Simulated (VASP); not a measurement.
# Ir (P6_3/mmc) in VASP: single point with PBE

Aim: the single point of Ir with PBE.

All numbers are computed with VASP 6.6.1; they aren't measurements. Logs are shortened: lines on timing, memory, paths and dates and some standing lists are left out, and cuts for length are marked.

## 1. The cell of the first run

It takes space group P6_3/mmc (No. 194, hexagonal). The conventional cell has a = 2.621 Å, b = 2.621 Å, c = 4.250 Å, α = 90.00°, β = 90.00°, γ = 120.00°. Within 3.4 Å of Ir (site symmetry -6m2) lie 12 Ir at 2.61 to 2.62 Å.

This isn't the form of Ir at room conditions, which is fcc.

## 2. Single point, PBE

INCAR

```
SYSTEM = Ir
PREC = Accurate
ENCUT = 560
EDIFF = 1E-6
ISMEAR = -5
SIGMA = 0.1
LREAL = .False.
LASPH = .True.
NELM = 120
ALGO = Normal
ISIF = 2
LWAVE = .False.
LCHARG = .False.
GGA = PE
NBANDS = 24
GGA_COMPAT = .False.
```

KPOINTS

```
regular mesh
0
Gamma
  6 6 4
  0 0 0
```

POSCAR

```
Ir
1.0
    2.6205240985      0.0000000000      0.0000000000
   -1.3102620493      2.2694404406      0.0000000000
    0.0000000000      0.0000000000      4.2500663041
Ir
2
Direct
    0.6666666667      0.3333333333      0.7500000000
    0.3333333333      0.6666666667      0.2500000000
```

Potentials or basis: VASP PAW PBE potentials, release 64 (Ir_sv_GW).

On the command line:

```sh
> cat potpaw_PBE.64/Ir_sv_GW/POTCAR > POTCAR
> mpirun -np 1 vasp_std > vasp.out
```

OUTCAR:

```text
SYSTEM = Ir
   PREC = Accurate
   ENCUT = 560
   EDIFF = 1E-6
   ISMEAR = -5
   LREAL = .False.
   LASPH = .True.
   NELM = 120
   ISIF = 2
   GGA = PE

 ion  position               nearest neighbor table
   1  0.667  0.333  0.750-   2 2.61   2 2.61   2 2.61   2 2.61   2 2.61   2 2.61
   2  0.333  0.667  0.250-   1 2.61   1 2.61   1 2.61   1 2.61   1 2.61   1 2.61

  LATTYP: Found a hexagonal cell.
 ALAT       =     2.6205240985
 C/A-ratio  =     1.6218382829

  Lattice vectors:

 A1 = (   2.6205240985,   0.0000000000,   0.0000000000)
 A2 = (  -1.3102620493,   2.2694404406,   0.0000000000)
 A3 = (   0.0000000000,   0.0000000000,   4.2500663041)

Analysis of symmetry for initial positions (statically):
=====================================================================
 Subroutine PRICEL returns:
 Original cell was already a primitive cell.

 Routine SETGRP: Setting up the symmetry group for a
 hexagonal supercell.

 Subroutine GETGRP returns: Found 24 space group operations
 (whereof 12 operations were pure point group operations)
 out of a pool of 24 trial point group operations.

The static configuration has the point symmetry D_3d.
 The point group associated with its full space group is D_6h.

Analysis of symmetry for dynamics (positions and initial velocities):
=====================================================================
 Subroutine PRICEL returns:
 Original cell was already a primitive cell.

 Routine SETGRP: Setting up the symmetry group for a
 hexagonal supercell.

 Subroutine GETGRP returns: Found 24 space group operations
 (whereof 12 operations were pure point group operations)
 out of a pool of 24 trial point group operations.

The dynamic configuration has the point symmetry D_3d.
 The point group associated with its full space group is D_6h.

 Subroutine INISYM returns: Found 24 space group operations
 (whereof 12 operations are pure point group operations),
 and found     1 'primitive' translations

----------------------------------------------------------------------------------------

                                     Primitive cell

  volume of cell :      25.2757

  direct lattice vectors                    reciprocal lattice vectors
     2.620524098  0.000000000  0.000000000     0.381603054  0.220318626  0.000000000
    -1.310262049  2.269440441  0.000000000     0.000000000  0.440637252  0.000000000
     0.000000000  0.000000000  4.250066304     0.000000000  0.000000000  0.235290447

  length of vectors
     2.620524098  2.620524099  4.250066304     0.440637252  0.440637252  0.235290447

  position of ions in fractional coordinates (direct lattice)
     0.666666667  0.333333333  0.750000000
     0.333333333  0.666666667  0.250000000

  ion indices of the primitive-cell ions
   primitive index   ion index
                 1           1
                 2           2

----------------------------------------------------------------------------------------

 KPOINTS: regular mesh

Automatic generation of k-mesh.
 Grid dimensions read from file:
 generate k-points for:    6    6    4

 Generating k-lattice:

  Cartesian coordinates                     Fractional coordinates (reciprocal lattice)
     0.063600509  0.036719771  0.000000000     0.166666667  0.000000000  0.000000000
     0.000000000  0.073439542  0.000000000     0.000000000  0.166666667  0.000000000
     0.000000000  0.000000000  0.058822612     0.000000000  0.000000000  0.250000000

  Length of vectors
     0.073439542  0.073439542  0.058822612

  Shift w.r.t. Gamma in fractional coordinates (k-lattice)
     0.000000000  0.000000000  0.000000000

 TETIRR: Found    142 inequivalent tetrahedra from      864

 Subroutine IBZKPT returns following result:
 ===========================================

 Found     21 irreducible k-points:

 Following reciprocal coordinates:
            Coordinates               Weight
  0.000000  0.000000  0.000000      1.000000
  0.166667  0.000000  0.000000      6.000000
  0.333333  0.000000  0.000000      6.000000
  0.500000  0.000000  0.000000      3.000000
  0.166667  0.166667  0.000000      6.000000
  0.333333  0.166667  0.000000     12.000000
[... 13 lines left out ...]
  0.333333  0.166667  0.500000     12.000000
  0.333333  0.333333  0.500000      2.000000
   k-points           NKPTS =     21   k-points in BZ     NKDIM =     21   number of bands    NBANDS=     24
   number of dos      NEDOS =    301   number of ions     NIONS =      2
   total plane-waves  NPLWV =  14400
   dimension x,y,z NGX =    20 NGY =   20 NGZ =   36
   dimension x,y,z NGXF=    40 NGYF=   40 NGZF=   72
   ions per type =               2
   NGX,Y,Z   is equivalent  to a cutoff of  12.69, 12.69, 14.08 a.u.
   NGXF,Y,Z  is equivalent  to a cutoff of  25.38, 25.38, 28.16 a.u.
 SYSTEM =  Ir
   PREC   = accura    normal or accurate (medium, high low for compatibility)
   ISTART =      0    job   : 0-new  1-cont  2-samecut
   ICHARG =      2    charge: 1-file 2-atom 10-const
   ISPIN  =      1    spin polarized calculation?
   LNONCOLLINEAR =      F non collinear calculations
   LSORBIT =      F    spin-orbit coupling
   LASPH  =      T    aspherical Exc in radial PAW
   ENCUT  =  560.0 eV  41.16 Ry    6.42 a.u.   5.06  5.06  8.20*2*pi/ulx,y,z
   NELM   =    120;   NELMIN=  2; NELMDL= -5     # of ELM steps
   EDIFF  = 0.1E-05   stopping-criterion for ELM
   LREAL  =      F    real-space projection
   EDIFFG = 0.1E-04   stopping-criterion for IOM
   NSW    =      0    number of steps for IOM
   IBRION =     -1    ionic relax: 0-MD 1-quasi-New 2-CG
   NFREE  =      0    steps in history (QN), initial steepest desc. (CG)
   ISIF   =      2    stress and relaxation
   ISYM   =      2    0-nonsym 1-usesym 2-fastsym
   POTIM  = 0.5000    time-step for ionic-motion
   TEBEG  =    0.0;   TEEND  =   0.0 temperature during run
   PSTRESS=    0.0 pullay stress
   NELECT =      34.0000    total number of electrons
   NUPDOWN=      -1.0000    fix difference up-down
   EMIN   =  10.00;   EMAX   =-10.00  energy-range for DOS
   EFERMI =   0.00;   METHOD = LEGACY
   ISMEAR =    -5;   SIGMA  =   0.10  broadening in eV -4-tet -1-fermi 0-gaus
   EFERMI_NEDOS =   21; number of points for ismear=-14 and -15
   IALGO  =     38    algorithm
   IMIX   =      4    mixing-type and parameters
     AMIX     =   0.40;   BMIX     =  1.00
     AMIX_MAG =   1.60;   BMIX_MAG =  1.00
  volume/ion in A,a.u.               =      12.64        85.28
  Fermi-wavevector in a.u.,A,eV,Ry     =   1.807175  3.415066 44.435024  3.265882
  Thomas-Fermi vector in A             =   2.866514
   LORBIT       =      0    0 simple, 1 ext, 2 COOP (PROOUT), +10 PAW based schemes
   GGA     = PE    functional components
   LHFCALC =     F    Hartree Fock is set to
   AEXX    =    0.0000 exact exchange contribution
   IVDW    =     0    specifies the selected vdW correction
   LEPSILON=     F    determine dielectric tensor
   LRPA    =     F    only Hartree local field effects (RPA)
 non-spin polarized calculation
 Fermi weights with tetrahedron method with Bloechl corrections
  energy-cutoff  :      560.00
  volume of cell :       25.28
 maximum number of plane-waves:       780
   NGX = 11   NGY = 11   NGZ = 17

 number of electron      34.0000000 magnetization

 Free energy of the ion-electron system (eV)
  ---------------------------------------------------
  ext. energy  EPLUGINS =         0.00000000
  ---------------------------------------------------
  free energy    TOTEN  =       -17.94716098 eV

  energy without entropy =      -17.94716098  energy(sigma->0) =      -17.94716098

 E-fermi :  15.3113     XC(G=0): -15.2948

 val. band max:       15.4444151680   @ k =   0.1667   0.1667   0.5000
 cond. band min:      15.2877467385   @ k =   0.1667   0.0000   0.5000
 fundamental gap:     -0.1566684295
 Fermi energy:        15.3113407009

 k-point     1 :       0.0000    0.0000    0.0000
  band No.  band energies     occupation
      1     -78.1263      2.00000
      2     -78.0128      2.00000
      3     -35.6495      2.00000
      4     -34.5486      2.00000
      5     -34.5486      2.00000
      6     -34.4611      2.00000
[... 16 lines left out ...]
     23      30.8034      0.00000
     24      32.2834      0.00000

 k-point     2 :       0.1667    0.0000    0.0000
  band No.  band energies     occupation
      1     -78.1026      2.00000
      2     -78.0020      2.00000
      3     -35.5522      2.00000
      4     -34.7708      2.00000
      5     -34.6184      2.00000
      6     -34.6081      2.00000
[... 16 lines left out ...]
     23      31.8715      0.00000
     24      33.7049      0.00000

 k-point     3 :       0.3333    0.0000    0.0000
  band No.  band energies     occupation
      1     -78.0497      2.00000
      2     -77.9836      2.00000
      3     -35.3138      2.00000
      4     -35.2110      2.00000
      5     -35.0378      2.00000
      6     -34.7494      2.00000
[... 16 lines left out ...]
     23      29.4231      0.00000
     24      29.8974      0.00000

 k-point     4 :       0.5000    0.0000    0.0000
  band No.  band energies     occupation
      1     -78.0172      2.00000
      2     -77.9796      2.00000
      3     -35.4280      2.00000
      4     -35.2411      2.00000
      5     -35.1368      2.00000
      6     -34.8129      2.00000
[... 16 lines left out ...]
     23      27.1230      0.00000
     24      27.6808      0.00000

 k-point     5 :       0.1667    0.1667    0.0000
  band No.  band energies     occupation
      1     -78.0639      2.00000
      2     -77.9876      2.00000
      3     -35.3820      2.00000
      4     -35.0114      2.00000
      5     -34.9846      2.00000
      6     -34.6970      2.00000
[... 370 lines left out ...]
 k-point    19 :       0.1667    0.1667    0.5000
  band No.  band energies     occupation
      1     -78.0255      2.00000
      2     -78.0255      2.00000
      3     -35.2383      2.00000
      4     -35.2383      2.00000
      5     -34.7550      2.00000
      6     -34.7550      2.00000
[... 16 lines left out ...]
     23      32.3972      0.00000
     24      32.3972      0.00000

 k-point    20 :       0.3333    0.1667    0.5000
  band No.  band energies     occupation
      1     -77.9991      2.00000
      2     -77.9991      2.00000
      3     -35.4193      2.00000
      4     -35.4193      2.00000
      5     -34.8796      2.00000
      6     -34.8796      2.00000
[... 16 lines left out ...]
     23      30.1663      0.00000
     24      30.1663      0.00000

 k-point    21 :       0.3333    0.3333    0.5000
  band No.  band energies     occupation
      1     -77.9904      2.00000
      2     -77.9904      2.00000
      3     -35.3519      2.00000
      4     -35.3519      2.00000
      5     -35.0754      2.00000
      6     -35.0754      2.00000
[... 16 lines left out ...]
     23      26.4938      0.00000
     24      26.4938      0.00000

------------------------ aborting loop because EDIFF is reached ----------------------------------------

  FORCE on cell =-STRESS in cart. coord.  units (eV):
  Direction    XX          YY          ZZ          XY          YZ          ZX
  --------------------------------------------------------------------------------------
  -------------------------------------------------------------------------------------
  Total       11.0589831     11.0589831      9.7918154     -0.0000000      0.0000000     -0.0000000
  in kB      701.0082402    701.0082402    620.6848516     -0.0000000      0.0000000     -0.0000000
  external PRESSURE =     674.2337773 kB  Pullay stress =       0.0000000 kB

 VOLUME and BASIS-vectors are now :
 -----------------------------------------------------------------------------
  energy-cutoff  :      560.00
  volume of cell :       25.28
      direct lattice vectors                 reciprocal lattice vectors
     2.620524098  0.000000000  0.000000000     0.381603054  0.220318626  0.000000000
    -1.310262049  2.269440441  0.000000000     0.000000000  0.440637252  0.000000000
     0.000000000  0.000000000  4.250066304     0.000000000  0.000000000  0.235290447

 POSITION                                       TOTAL-FORCE (eV/Angst)
 -----------------------------------------------------------------------------------
      1.31026      0.75648      3.18755         0.000000     -0.000000      0.000000
     -0.00000      1.51296      1.06252        -0.000000      0.000000      0.000000
 -----------------------------------------------------------------------------------
    total drift:                               -0.000000      0.000000     -0.000000

  FREE ENERGIE OF THE ION-ELECTRON SYSTEM (eV)
  ---------------------------------------------------
  free  energy   TOTEN  =       -17.9471609772 eV

  energy  without entropy=      -17.9471609772  energy(sigma->0) =      -17.94716098
```

It took 12 s on 1 thread of Intel Xeon Platinum 8375C at 2.90GHz (Ice Lake), shared host; peak memory 0.15 GiB.

What came out:

```yaml
Free_energy: -17.9472 eV
Pressure: 67.4 GPa
Band_gap_on_the_k_mesh: zero (bands 17 and 18 overlap by 4.03 eV)
```

Levels at points of the mesh, in eV from the Fermi level:
```
           k point  band 13  band 14  band 15  band 16  band 17  band 18  band 19  band 20  band 21  band 22
(0.00, 0.00, 0.00)    -4.51    -3.71    -3.71    -2.81    -2.81    -1.06     0.35     0.35     8.25    13.43
(0.50, 0.00, 0.00)    -4.19    -3.95    -3.48     1.00     1.27     1.51     3.54     5.17     9.03    11.26
(0.00, 0.00, 0.50)    -4.65    -4.65    -4.65    -4.65    -0.49    -0.49    -0.49    -0.49    13.03    13.03
(0.50, 0.00, 0.50)    -2.54    -2.54    -1.17    -1.17     1.30     1.30     2.35     2.35     8.87     8.87
```

Caveat: the k points lie up to 0.46 Å⁻¹ apart, too coarse for converged energies and pressures of a metal; spin-orbit coupling is left out, which moves the levels of the heavy elements; tetrahedron occupations give inexact forces and stress in metals.
